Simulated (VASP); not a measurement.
# B in VASP: single point with PBE

Aim: the single point of B with PBE.

Program: VASP 6.6.1. These are calculated values, not measurements. Logs are shortened: lines on timing, memory, paths and dates and some standing lists are left out, and cuts for length are marked.

## Step 1: The cell of the first run

The cell holds a sublattice, 2 atoms: a = 3.304 Å, b = 3.304 Å, c = 3.846 Å, α = 90.00°, β = 90.00°, γ = 120.00°.

## Step 2: Single point, PBE

Input file INCAR:

```
PREC = Accurate ; ENCUT = 420
EDIFF = 1E-6 ; ISMEAR = 0
SIGMA = 0.1 ; LREAL = False
LASPH = True ; NELM = 120
ALGO = Normal ; ISIF = 2
LWAVE = False ; LCHARG = False
GGA = PE ; NBANDS = 10
GGA_COMPAT = False
```

Input file KPOINTS:

```
Automatic mesh
0
Gamma
  12 12 10
```

Input file POSCAR:

```
B
1.0
    3.3042000000      0.0000000000      0.0000000000
   -1.6521000000      2.8615211392      0.0000000000
    0.0000000000      0.0000000000      3.8465000000
B
2
Direct
    0.3333333333      0.6666666667      0.5000000000
    0.6666666667      0.3333333333      0.5000000000
```

Potentials or basis: VASP PAW PBE potentials, release 64 (B).

Command:

```bash
cat potpaw_PBE.64/B/POTCAR > POTCAR
mpirun -np 1 vasp_std > vasp.out
```

OUTCAR:

```text
PREC = Accurate
   ENCUT = 420
   EDIFF = 1E-6
   ISMEAR = 0
   LREAL = False
   LASPH = True
   NELM = 120
   ISIF = 2
   GGA = PE

 ion  position               nearest neighbor table
   1  0.333  0.667  0.500-   2 1.91   2 1.91   2 1.91
   2  0.667  0.333  0.500-   1 1.91   1 1.91   1 1.91

  LATTYP: Found a hexagonal cell.
 ALAT       =     3.3042000000
 C/A-ratio  =     1.1641244477

  Lattice vectors:

 A1 = (   3.3042000000,   0.0000000000,   0.0000000000)
 A2 = (  -1.6521000000,   2.8615211392,   0.0000000000)
 A3 = (   0.0000000000,   0.0000000000,   3.8465000000)

Analysis of symmetry for initial positions (statically):
=====================================================================
 Subroutine PRICEL returns:
 Original cell was already a primitive cell.

 Routine SETGRP: Setting up the symmetry group for a
 hexagonal supercell.

 Subroutine GETGRP returns: Found 24 space group operations
 (whereof 24 operations were pure point group operations)
 out of a pool of 24 trial point group operations.

The static configuration has the point symmetry D_6h.

Analysis of symmetry for dynamics (positions and initial velocities):
=====================================================================
 Subroutine PRICEL returns:
 Original cell was already a primitive cell.

 Routine SETGRP: Setting up the symmetry group for a
 hexagonal supercell.

 Subroutine GETGRP returns: Found 24 space group operations
 (whereof 24 operations were pure point group operations)
 out of a pool of 24 trial point group operations.

The dynamic configuration has the point symmetry D_6h.

 Subroutine INISYM returns: Found 24 space group operations
 (whereof 24 operations are pure point group operations),
 and found     1 'primitive' translations

----------------------------------------------------------------------------------------

                                     Primitive cell

  volume of cell :      36.3688

  direct lattice vectors                    reciprocal lattice vectors
     3.304200000  0.000000000  0.000000000     0.302645118  0.174732241  0.000000000
    -1.652100000  2.861521139  0.000000000     0.000000000  0.349464481  0.000000000
     0.000000000  0.000000000  3.846500000     0.000000000  0.000000000  0.259976602

  length of vectors
     3.304200000  3.304200000  3.846500000     0.349464481  0.349464481  0.259976602

  position of ions in fractional coordinates (direct lattice)
     0.333333333  0.666666667  0.500000000
     0.666666667  0.333333333  0.500000000

  ion indices of the primitive-cell ions
   primitive index   ion index
                 1           1
                 2           2

----------------------------------------------------------------------------------------

 KPOINTS: Automatic mesh

Automatic generation of k-mesh.
 Grid dimensions read from file:
 generate k-points for:   12   12   10

 Generating k-lattice:

  Cartesian coordinates                     Fractional coordinates (reciprocal lattice)
     0.025220427  0.014561020  0.000000000     0.083333333  0.000000000  0.000000000
     0.000000000  0.029122040  0.000000000     0.000000000  0.083333333  0.000000000
     0.000000000  0.000000000  0.025997660     0.000000000  0.000000000  0.100000000

  Length of vectors
     0.029122040  0.029122040  0.025997660

  Shift w.r.t. Gamma in fractional coordinates (k-lattice)
     0.000000000  0.000000000  0.000000000

 Subroutine IBZKPT returns following result:
 ===========================================

 Found    114 irreducible k-points:

 Following reciprocal coordinates:
            Coordinates               Weight
  0.000000  0.000000  0.000000      1.000000
  0.083333  0.000000  0.000000      6.000000
  0.166667 -0.000000  0.000000      6.000000
  0.250000 -0.000000  0.000000      6.000000
  0.333333  0.000000  0.000000      6.000000
  0.416667 -0.000000  0.000000      6.000000
[... 16 lines left out ...]
  0.250000 -0.000000  0.100000     12.000000
  0.333333  0.000000  0.100000     12.000000
 [... further k-points ...]
   k-points           NKPTS =    114   k-points in BZ     NKDIM =    114   number of bands    NBANDS=     10
   number of dos      NEDOS =    301   number of ions     NIONS =      2
   total plane-waves  NPLWV =  16128
   dimension x,y,z NGX =    24 NGY =   24 NGZ =   28
   dimension x,y,z NGXF=    48 NGYF=   48 NGZF=   56
   ions per type =               2
   NGX,Y,Z   is equivalent  to a cutoff of  12.08, 12.08, 12.10 a.u.
   NGXF,Y,Z  is equivalent  to a cutoff of  24.15, 24.15, 24.20 a.u.
 SYSTEM =  unknown system
   PREC   = accura    normal or accurate (medium, high low for compatibility)
   ISTART =      0    job   : 0-new  1-cont  2-samecut
   ICHARG =      2    charge: 1-file 2-atom 10-const
   ISPIN  =      1    spin polarized calculation?
   LNONCOLLINEAR =      F non collinear calculations
   LSORBIT =      F    spin-orbit coupling
   LASPH  =      T    aspherical Exc in radial PAW
   ENCUT  =  420.0 eV  30.87 Ry    5.56 a.u.   5.52  5.52  6.43*2*pi/ulx,y,z
   NELM   =    120;   NELMIN=  2; NELMDL= -5     # of ELM steps
   EDIFF  = 0.1E-05   stopping-criterion for ELM
   LREAL  =      F    real-space projection
   EDIFFG = 0.1E-04   stopping-criterion for IOM
   NSW    =      0    number of steps for IOM
   IBRION =     -1    ionic relax: 0-MD 1-quasi-New 2-CG
   NFREE  =      0    steps in history (QN), initial steepest desc. (CG)
   ISIF   =      2    stress and relaxation
   ISYM   =      2    0-nonsym 1-usesym 2-fastsym
   POTIM  = 0.5000    time-step for ionic-motion
   TEBEG  =    0.0;   TEEND  =   0.0 temperature during run
   PSTRESS=    0.0 pullay stress
   NELECT =       6.0000    total number of electrons
   NUPDOWN=      -1.0000    fix difference up-down
   EMIN   =  10.00;   EMAX   =-10.00  energy-range for DOS
   EFERMI =   0.00;   METHOD = LEGACY
   ISMEAR =     0;   SIGMA  =   0.10  broadening in eV -4-tet -1-fermi 0-gaus
   EFERMI_NEDOS =   21; number of points for ismear=-14 and -15
   IALGO  =     38    algorithm
   IMIX   =      4    mixing-type and parameters
     AMIX     =   0.40;   BMIX     =  1.00
     AMIX_MAG =   1.60;   BMIX_MAG =  1.00
  volume/ion in A,a.u.               =      18.18       122.71
  Fermi-wavevector in a.u.,A,eV,Ry     =   0.897874  1.696737 10.968723  0.806178
  Thomas-Fermi vector in A             =   2.020513
   LORBIT       =      0    0 simple, 1 ext, 2 COOP (PROOUT), +10 PAW based schemes
   GGA     = PE    functional components
   LHFCALC =     F    Hartree Fock is set to
   AEXX    =    0.0000 exact exchange contribution
   IVDW    =     0    specifies the selected vdW correction
   LEPSILON=     F    determine dielectric tensor
   LRPA    =     F    only Hartree local field effects (RPA)
 non-spin polarized calculation
 Gauss-broadening in eV      SIGMA  =   0.10
  energy-cutoff  :      420.00
  volume of cell :       36.37
 maximum number of plane-waves:       739
 NGX is ok and might be reduce to    24
   NGX = 11   NGY = 11   NGZ = 13

 number of electron       5.9999999 magnetization

 Free energy of the ion-electron system (eV)
  ---------------------------------------------------
  ext. energy  EPLUGINS =         0.00000000
  ---------------------------------------------------
  free energy    TOTEN  =        -9.99823554 eV

  energy without entropy =       -9.99342784  energy(sigma->0) =       -9.99583169

 E-fermi :  -0.7656     XC(G=0):  -7.7541

 val. band max:       -0.7961391785   @ k =   0.1667  -0.0000   0.1000
 cond. band min:      -0.7590510920   @ k =   0.0833   0.0833   0.0000
 fundamental gap:      0.0370880865
 Fermi energy:        -0.7655559129

 k-point     1 :       0.0000    0.0000    0.0000
  band No.  band energies     occupation
      1      -9.8502      2.00000
      2      -0.9182      1.96909
      3       0.4166      0.00000
      4       0.4166      0.00000
      5       5.3963      0.00000
      6       6.6663      0.00000
      7       6.8214      0.00000
      8       6.8214      0.00000
      9       8.5286      0.00000
     10      14.2993      0.00000

 k-point     2 :       0.0833    0.0000    0.0000
  band No.  band energies     occupation
      1      -9.7536      2.00000
      2      -0.8180      1.54206
      3      -0.0452      0.00000
      4       0.2347      0.00000
      5       5.5064      0.00000
      6       6.6173      0.00000
      7       7.1549      0.00000
      8       7.1971      0.00000
      9       8.2706      0.00000
     10      14.6166      0.00000

 k-point     3 :       0.1667   -0.0000    0.0000
  band No.  band energies     occupation
      1      -9.4651      2.00000
      2      -1.1404      2.00000
      3      -0.5213      0.00055
      4      -0.1934      0.00000
      5       5.8352      0.00000
      6       6.2580      0.00000
      7       7.5705      0.00000
      8       8.1718      0.00000
      9       8.1944      0.00000
     10      15.2647      0.00000

 k-point     4 :       0.2500   -0.0000    0.0000
  band No.  band energies     occupation
      1      -8.9894      2.00000
      2      -2.4690      2.00000
      3      -0.6715      0.18347
      4      -0.0415      0.00000
      5       5.8442      0.00000
      6       6.3822      0.00000
      7       6.5902      0.00000
      8       9.3381      0.00000
      9       9.5733      0.00000
     10      15.0681      0.00000
[... 222 lines left out ...]
 k-point    22 :       0.1667   -0.0000    0.1000
  band No.  band energies     occupation
      1      -9.4300      2.00000
      2      -1.1254      2.00000
      3      -0.7961      1.33463
      4      -0.1835      0.00000
      5       6.2641      0.00000
      6       6.2998      0.00000
      7       7.4442      0.00000
      8       8.2104      0.00000
      9       8.2493      0.00000
     10      15.2302      0.00000

 k-point    23 :       0.2500   -0.0000    0.1000
  band No.  band energies     occupation
      1      -8.9553      2.00000
      2      -2.4499      2.00000
      3      -0.6609      0.13869
      4      -0.3067      0.00000
      5       5.8699      0.00000
      6       6.4440      0.00000
      7       6.8237      0.00000
      8       9.4125      0.00000
      9       9.5873      0.00000
     10      14.6724      0.00000

 k-point    24 :       0.3333    0.0000    0.1000
  band No.  band energies     occupation
      1      -8.3058      2.00000
      2      -3.7912      2.00000
      3      -1.0605      1.99997
      4       0.3379      0.00000
      5       5.2962      0.00000
      6       5.5644      0.00000
      7       7.5355      0.00000
      8      10.3114      0.00000
      9      11.1102      0.00000
     10      13.8097      0.00000

 [... further k-points ...]

------------------------ aborting loop because EDIFF is reached ----------------------------------------

  FORCE on cell =-STRESS in cart. coord.  units (eV):
  Direction    XX          YY          ZZ          XY          YZ          ZX
  --------------------------------------------------------------------------------------
  -------------------------------------------------------------------------------------
  Total       -6.5763461     -6.5763461     -0.6921241      0.0000000     -0.0000000      0.0000000
  in kB     -289.7118267   -289.7118267    -30.4905707      0.0000000     -0.0000000      0.0000000
  external PRESSURE =    -203.3047414 kB  Pullay stress =       0.0000000 kB

 VOLUME and BASIS-vectors are now :
 -----------------------------------------------------------------------------
  energy-cutoff  :      420.00
  volume of cell :       36.37
      direct lattice vectors                 reciprocal lattice vectors
     3.304200000  0.000000000  0.000000000     0.302645118  0.174732241  0.000000000
    -1.652100000  2.861521139  0.000000000     0.000000000  0.349464481  0.000000000
     0.000000000  0.000000000  3.846500000     0.000000000  0.000000000  0.259976602

 POSITION                                       TOTAL-FORCE (eV/Angst)
 -----------------------------------------------------------------------------------
     -0.00000      1.90768      1.92325        -0.000000      0.000000     -0.000000
      1.65210      0.95384      1.92325         0.000000     -0.000000      0.000000
 -----------------------------------------------------------------------------------
    total drift:                                0.000000     -0.000000     -0.000000

  FREE ENERGIE OF THE ION-ELECTRON SYSTEM (eV)
  ---------------------------------------------------
  free  energy   TOTEN  =        -9.9982355381 eV

  energy  without entropy=       -9.9934278413  energy(sigma->0) =       -9.99583169
```

Wall time 17 s (1 thread of Intel Xeon 6975P-C, shared host); peak memory 0.15 GiB.

Results:

| Property | Result |
| --- | --- |
| Free energy | -9.9982 eV |
| Pressure | -20.3 GPa |
| Band gap on the k mesh | zero (band 3 reaches 0.51 eV, above the bottom of band 4 at -1.31 eV) |

Levels at points of the mesh, in eV from the Fermi level:
```
           k point  band 1  band 2  band 3  band 4  band 5  band 6  band 7  band 8
(0.00, 0.00, 0.00)   -9.08   -0.15    1.18    1.18    6.16    7.43    7.59    7.59
(0.50, 0.00, 0.00)   -6.21   -5.01   -0.65    2.41    4.79    5.97    9.75   10.00
(0.00, 0.00, 0.50)   -8.66   -2.37    1.27    1.27    7.78    7.78    7.91    8.58
(0.50, 0.00, 0.50)   -5.86   -4.70   -0.53    0.64    2.86    6.47   10.61   13.69
```
